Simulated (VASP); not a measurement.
# BaSi3 (P1) in VASP: single point with PBE

Aim: the single point of BaSi3 with PBE.

All numbers are computed with VASP 6.6.1; they aren't measurements. Logs are shortened: lines on timing, memory, paths and dates and some standing lists are left out, and cuts for length are marked.

**1. The cell of the first run**

The typed cell holds 8 atoms: a = 3.915 Å, b = 4.112 Å, c = 11.976 Å, α = 89.99°, β = 90.02°, γ = 90.26°.

**2. Single point, PBE**

INCAR reads:

```
PREC = Accurate
ENCUT = 520
EDIFF = 1E-7
ISMEAR = 0
SIGMA = 0.05
LREAL = F
LASPH = T
NELM = 60
ALGO = Normal
ISIF = 2
LWAVE = F
LCHARG = F
GGA = PE
NBANDS = 32
```

KPOINTS reads:

```
regular mesh
0
Gamma
  6 6 3
```

POSCAR reads:

```
BaSi3
1.0
    3.9147841701     -0.0090406854     -0.0007084594
   -0.0090406854      4.1115047444      0.0004502605
   -0.0014169189      0.0009005210     11.9760424666
Ba Si
2 6
Direct
   -0.0088918705      0.0385986597      0.0426549137
   -0.0035133582     -0.0395393412      0.5427639872
   -0.0078045866      0.5643320478      0.2710733484
    0.4909123506      0.5444624040     -0.1011634355
    0.4885696947     -0.0284228937      0.2790948231
   -0.0043005598      0.4342433350      0.7710753626
    0.4963728255      0.4547722513      0.3988544106
    0.4999434756      0.0276299253      0.7791321904
```

Potentials or basis: VASP PAW PBE potentials, release 64 (Ba_sv, Si).

The run is started by

```
> cat potpaw_PBE.64/Ba_sv/POTCAR potpaw_PBE.64/Si/POTCAR > POTCAR
> mpirun -np 1 vasp_std > vasp.out
```

OUTCAR:

```text
PREC = Accurate
   ENCUT = 520
   EDIFF = 1E-7
   ISMEAR = 0
   LREAL = F
   LASPH = T
   NELM = 60
   ISIF = 2
   GGA = PE

 ion  position               nearest neighbor table
   1  0.991  0.039  0.043-   4 3.30   4 3.31   4 3.33   4 3.34   3 3.36   5 3.45   5 3.46   3 3.49
                             6 3.64   8 3.70   8 3.73
   2  0.996  0.960  0.543-   7 3.30   7 3.31   7 3.33   7 3.34   6 3.36   8 3.45   8 3.46   6 3.49
                             3 3.64   5 3.70   5 3.73
   3  0.992  0.564  0.271-   7 2.51   7 2.54   5 2.56   5 2.59   5 3.13   5 3.13   1 3.36   1 3.49
                             2 3.64
   4  0.491  0.544  0.899-   8 2.45   6 2.51   6 2.54   8 2.56   1 3.30   1 3.31   1 3.33   1 3.34
[... 7 lines left out ...]
   8  0.500  0.028  0.779-   4 2.45   6 2.56   4 2.56   6 2.59   6 3.13   6 3.13   2 3.45   2 3.46
                             1 3.70   1 3.73

  LATTYP: Found a triclinic cell.
 ALAT       =     3.9147946733
 B/A-ratio  =     1.0502504095
 C/A-ratio  =     3.0591751506
 COS(alpha) =     0.0001849656
 COS(beta)  =     0.0002994559
 COS(gamma) =     0.0045082420

  Lattice vectors:

 A1 = (   3.9147841701,  -0.0090406854,  -0.0007084594)
 A2 = (   0.0090406854,  -4.1115047444,  -0.0004502605)
 A3 = (   0.0014169189,  -0.0009005210, -11.9760424666)

Analysis of symmetry for initial positions (statically):
=====================================================================
 Subroutine PRICEL returns:
 Original cell was already a primitive cell.

 Routine SETGRP: Setting up the symmetry group for a
 triclinic supercell.

 Subroutine GETGRP returns: Found  1 space group operations
 (whereof  1 operations were pure point group operations)
 out of a pool of  2 trial point group operations.

The static configuration has the point symmetry C_1 .

Analysis of symmetry for dynamics (positions and initial velocities):
=====================================================================
 Subroutine PRICEL returns:
 Original cell was already a primitive cell.

 Routine SETGRP: Setting up the symmetry group for a
 triclinic supercell.

 Subroutine GETGRP returns: Found  1 space group operations
 (whereof  1 operations were pure point group operations)
 out of a pool of  2 trial point group operations.

The dynamic configuration has the point symmetry C_1 .

 Subroutine INISYM returns: Found  1 space group operations
 (whereof  1 operations are pure point group operations),
 and found     1 'primitive' translations

----------------------------------------------------------------------------------------

[... 112 lines left out ...]
   POTIM  = 0.5000    time-step for ionic-motion
   TEBEG  =    0.0;   TEEND  =   0.0 temperature during run
   PSTRESS=    0.0 pullay stress
   NELECT =      44.0000    total number of electrons
   NUPDOWN=      -1.0000    fix difference up-down
   EMIN   =  10.00;   EMAX   =-10.00  energy-range for DOS
   EFERMI =   0.00;   METHOD = LEGACY
   ISMEAR =     0;   SIGMA  =   0.05  broadening in eV -4-tet -1-fermi 0-gaus
   EFERMI_NEDOS =   21; number of points for ismear=-14 and -15
   IALGO  =     38    algorithm
   IMIX   =      4    mixing-type and parameters
     AMIX     =   0.40;   BMIX     =  1.00
     AMIX_MAG =   1.60;   BMIX_MAG =  1.00
  volume/ion in A,a.u.               =      24.10       162.60
  Fermi-wavevector in a.u.,A,eV,Ry     =   1.000505  1.890680 13.619564  1.001010
  Thomas-Fermi vector in A             =   2.132865
   LORBIT       =      0    0 simple, 1 ext, 2 COOP (PROOUT), +10 PAW based schemes
   GGA     = PE    functional components
   LHFCALC =     F    Hartree Fock is set to
   AEXX    =    0.0000 exact exchange contribution
   IVDW    =     0    specifies the selected vdW correction
   LEPSILON=     F    determine dielectric tensor
   LRPA    =     F    only Hartree local field effects (RPA)
 non-spin polarized calculation
 Gauss-broadening in eV      SIGMA  =   0.05
  energy-cutoff  :      520.00
  volume of cell :      192.76
 maximum number of plane-waves:      5231
 NGX is ok and might be reduce to    30
   NGX = 15   NGY = 15   NGZ = 45

 number of electron      44.0000000 magnetization

 Free energy of the ion-electron system (eV)
  ---------------------------------------------------
  ext. energy  EPLUGINS =         0.00000000
  ---------------------------------------------------
  free energy    TOTEN  =       -37.27249490 eV

  energy without entropy =      -37.27073188  energy(sigma->0) =      -37.27161339

 E-fermi :   5.1854     XC(G=0):  -9.4958

 val. band max:        5.1813757099   @ k =   0.0000   0.0000   0.0000
 cond. band min:       5.1944686441   @ k =   0.0000   0.5000  -0.0000
 fundamental gap:      0.0130929341
 Fermi energy:         5.1854291549

 k-point     1 :       0.0000    0.0000    0.0000
  band No.  band energies     occupation
      1     -22.6169      2.00000
      2     -22.6156      2.00000
      3      -8.3828      2.00000
      4      -8.0684      2.00000
      5      -7.6624      2.00000
      6      -7.6584      2.00000
[... 829 lines left out ...]
     31       8.7516      0.00000
     32       9.0397      0.00000

 [... further k-points ...]

------------------------ aborting loop because EDIFF is reached ----------------------------------------

  FORCE on cell =-STRESS in cart. coord.  units (eV):
  Direction    XX          YY          ZZ          XY          YZ          ZX
  --------------------------------------------------------------------------------------
  -------------------------------------------------------------------------------------
  Total        0.3822057      0.4469343      0.5954953      0.0349545     -0.0022416      0.0026316
  in kB        3.1767868      3.7147926      4.9495898      0.2905321     -0.0186312      0.0218733
  external PRESSURE =       3.9470564 kB  Pullay stress =       0.0000000 kB

 VOLUME and BASIS-vectors are now :
 -----------------------------------------------------------------------------
  energy-cutoff  :      520.00
  volume of cell :      192.76
      direct lattice vectors                 reciprocal lattice vectors
     3.914784170 -0.009040685 -0.000708459     0.255443226  0.000561684  0.000030180
    -0.009040685  4.111504744  0.000450261     0.000561684  0.243221192 -0.000018222
    -0.001416919  0.000900521 11.976042467     0.000015090 -0.000009111  0.083500040

 POSITION                                       TOTAL-FORCE (eV/Angst)
 -----------------------------------------------------------------------------------
      3.87957      0.14978      0.51015         0.001197      0.004932      0.020581
      3.89158      3.94042      6.49989        -0.000222     -0.004752      0.018616
      3.87874      2.31153      3.24594        -0.000453      0.001949      0.032777
      1.91562      2.23493     10.76440         0.004401     -0.012883     -0.074629
      1.90347      3.99048      3.34254         0.003838     -0.010166      0.020933
      3.89293      1.77709      9.23392        -0.001063      0.002057      0.034088
      1.93852      1.86567      4.77655        -0.003780      0.010065     -0.072957
      1.95582      0.10978      9.33058        -0.003917      0.008799      0.020591
 -----------------------------------------------------------------------------------
    total drift:                                0.000048     -0.000034      0.000108

  FREE ENERGIE OF THE ION-ELECTRON SYSTEM (eV)
  ---------------------------------------------------
  free  energy   TOTEN  =       -37.2724949014 eV

  energy  without entropy=      -37.2707318828  energy(sigma->0) =      -37.27161339
```

Wall time 4.9 min (1 thread of Intel Xeon Platinum 8259CL at 2.50GHz (Skylake/Cascade Lake), shared host); peak memory 0.45 GiB.

What came out:

* Free energy: -37.2725 eV
* Pressure: 0.4 GPa
* Largest force: 0.076 eV/Å
* Band gap on the k mesh: zero (bands 22 and 23 overlap by 0.42 eV)

Forces in eV/Å, atoms in the order of the input:
```
Ba   0.001  0.005  0.021
Ba   0.000 -0.005  0.019
Si   0.000  0.002  0.033
Si   0.004 -0.013 -0.075
Si   0.004 -0.010  0.021
Si  -0.001  0.002  0.034
Si  -0.004  0.010 -0.073
Si  -0.004  0.009  0.021
```

Caveat: spin-orbit coupling is left out, which moves the levels of the heavy elements.
